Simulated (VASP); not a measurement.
# Si (a cell with a defect): single point with LDA

System: Si (a cell with a defect).

```xyz
63
Lattice="10.8600 0.0000 0.0000 0.0000 10.8600 0.0000 0.0000 0.0000 10.8600" Properties=species:S:1:pos:R:3 pbc="T T T"
Si    5.4111    0.0306    0.0201
Si    6.6979    1.4443    1.3856
Si    8.1119    2.7305    0.0188
Si    9.5052    4.0689    1.3592
Si    8.1238    0.0219    2.7003
Si    9.5060    1.3386    4.0916
Si   -0.0118   -0.0064   -0.0112
Si    1.3520    1.3537    1.3544
Si    2.6863    2.8661    0.1464
Si    3.5818    4.5609    1.8172
Si    5.2808    5.4555    0.1437
Si    6.7878    6.7905    1.3556
Si    8.1470    8.1550   -0.0119
Si    9.5313    9.4692    1.3658
Si    2.7185   -0.0023    2.7088
Si    4.0770    1.3477    4.0769
Si    5.2694    2.8743    2.7434
Si    6.7949    4.0670    4.0764
Si    8.1464    5.4254    2.7093
Si    9.5407    6.7583    4.0469
Si    5.4433   -0.0079    5.4354
Si    6.7782    1.3631    6.8105
Si    8.1491    2.6988    5.4344
Si    9.5196    4.0546    6.7849
Si    8.1445    0.0000    8.1382
Si    9.4723    1.3582    9.5177
Si   -0.0072    5.4214   -0.0174
Si    1.5121    6.6280    1.3213
Si    2.7206    8.1487   -0.0167
Si    4.0728    9.4957    1.3600
Si    0.0093    2.7064    2.7052
Si    1.4704    4.0410    3.9758
Si    4.1014    6.6670    3.9726
Si    5.4372    8.1346    2.7071
Si    6.8046    9.4987    4.0903
Si    0.0138   -0.0404    5.4101
Si    1.3369    1.3433    6.7795
Si    2.7314    2.7044    5.4294
Si    4.0792    4.0634    6.7998
Si    5.4395    5.4126    5.4313
Si    6.7988    6.8058    6.7805
Si    8.1815    8.1303    5.4100
Si    9.5100    9.4915    6.7900
Si    2.7151    0.0263    8.1571
Si    4.0459    1.4363    9.5907
Si    5.4200    2.7231    8.1853
Si    6.7091    4.0967    9.5877
Si    8.1200    5.4310    8.1563
Si    9.4969    6.8015    9.4922
Si    0.0989    8.0444    2.6827
Si    1.3862    9.4619    4.0453
Si    0.0693    5.3987    5.3619
Si    1.3758    6.7674    6.7560
Si    2.7454    8.0716    5.3592
Si    4.0852    9.4806    6.7847
Si   -0.0044    2.6897    8.1510
Si    1.3520    4.0710    9.4995
Si    2.7163    5.4273    8.1400
Si    4.0720    6.7907    9.5010
Si    5.4531    8.1485    8.1517
Si    6.7837    9.5322    9.5171
Si    0.0146    8.1297    8.1225
Si    1.3426    9.5066    9.4912
```

```json
{
  "Program": "VASP 6.6.1",
  "Task": "single point",
  "Functional": "LDA",
  "Potentials or basis": "VASP PAW LDA potentials, release 64 (Si)",
  "Cutoff": "520 eV",
  "k mesh": "1 × 1 × 1",
  "Occupations": "gaussian, width 0.02 eV",
  "Spin": "collinear spin"
}
```

```yaml
Largest_force: 0.424 eV/Å
Net_moment: 1.00 μB per cell
Site_moments: Si +0.00, -0.00, +0.01, +0.02, +0.07, +0.03 (each value once) μB
Valence_electrons_inside_the_program's_atomic_spheres: Si 1.70, 1.68, 1.71, 1.66, 1.52, 1.65, 1.64 (each value once)
```

Forces in eV/Å, atoms in the order of the input:
```
Si   0.004  0.000 -0.001
Si   0.001 -0.002 -0.004
Si   0.000 -0.002  0.000
Si  -0.006  0.006 -0.002
Si  -0.003  0.004 -0.003
Si  -0.004  0.004  0.009
Si   0.001  0.002  0.010
Si  -0.002  0.002 -0.006
Si   0.001 -0.015 -0.010
Si   0.237 -0.229 -0.267
Si   0.007 -0.003 -0.004
Si  -0.001  0.003 -0.006
Si  -0.001 -0.001  0.011
Si  -0.007  0.009 -0.004
Si  -0.002  0.003  0.001
Si   0.001  0.006 -0.004
Si   0.006 -0.008 -0.003
Si  -0.007 -0.001 -0.004
Si  -0.004  0.001  0.000
Si  -0.009  0.005  0.000
Si  -0.010  0.006 -0.003
Si  -0.004  0.005 -0.002
Si  -0.006  0.011 -0.004
Si  -0.015 -0.001  0.011
Si  -0.001 -0.001 -0.002
Si   0.002  0.003  0.002
Si  -0.003 -0.002  0.001
Si  -0.027  0.026  0.008
Si   0.003  0.004  0.000
Si  -0.003  0.005 -0.001
Si   0.005  0.009 -0.004
Si  -0.062  0.003  0.070
Si  -0.003  0.058  0.066
Si  -0.006 -0.003 -0.003
Si  -0.004  0.003  0.008
Si   0.002  0.001 -0.003
Si  -0.009  0.002  0.003
Si  -0.001  0.007  0.004
Si   0.002  0.000  0.006
Si  -0.003  0.002  0.007
Si  -0.003  0.008  0.002
Si   0.000 -0.002 -0.003
Si  -0.002  0.002  0.001
Si   0.004  0.002  0.006
Si   0.001 -0.001  0.000
Si   0.001 -0.002  0.005
Si  -0.001 -0.002  0.001
Si  -0.002 -0.004  0.006
Si  -0.004  0.009  0.006
Si  -0.015  0.013  0.005
Si  -0.005  0.007  0.002
Si  -0.020  0.003  0.022
Si  -0.005  0.005  0.014
Si  -0.006  0.022  0.025
Si   0.002  0.016  0.008
Si   0.000  0.007  0.004
Si  -0.003 -0.006 -0.001
Si   0.000 -0.001  0.005
Si   0.008  0.004 -0.001
Si  -0.007  0.000  0.003
Si  -0.002 -0.003  0.002
Si   0.000 -0.001  0.002
Si  -0.009  0.003  0.006
```

Levels at points of the mesh, in eV from the Fermi level:
Spin up:
| k point | band 123 | band 124 | band 125 | band 126 | band 127 | band 128 | band 129 | band 130 |
| --- | --- | --- | --- | --- | --- | --- | --- | --- |
| (0.00, 0.00, 0.00) | -0.85 | -0.84 | -0.67 | -0.02 | 0.02 | 0.14 | 0.18 | 0.19 |
Spin down:
| k point | band 121 | band 122 | band 123 | band 124 | band 125 | band 126 | band 127 | band 128 | band 129 | band 130 |
| --- | --- | --- | --- | --- | --- | --- | --- | --- | --- | --- |
| (0.00, 0.00, 0.00) | -1.40 | -1.40 | -0.81 | -0.81 | -0.66 | 0.06 | 0.06 | 0.16 | 0.19 | 0.20 |

Wall time 13 min on 1 thread of Intel Xeon 8481C, on a shared host, peak memory 0.88 GiB.

Caveat: the k points lie up to 0.58 Å⁻¹ apart; the cell carries a net charge on a neutralising background, which shifts energy and pressure; the cell is charged against a uniform background, so pressure and absolute levels hang on convention.
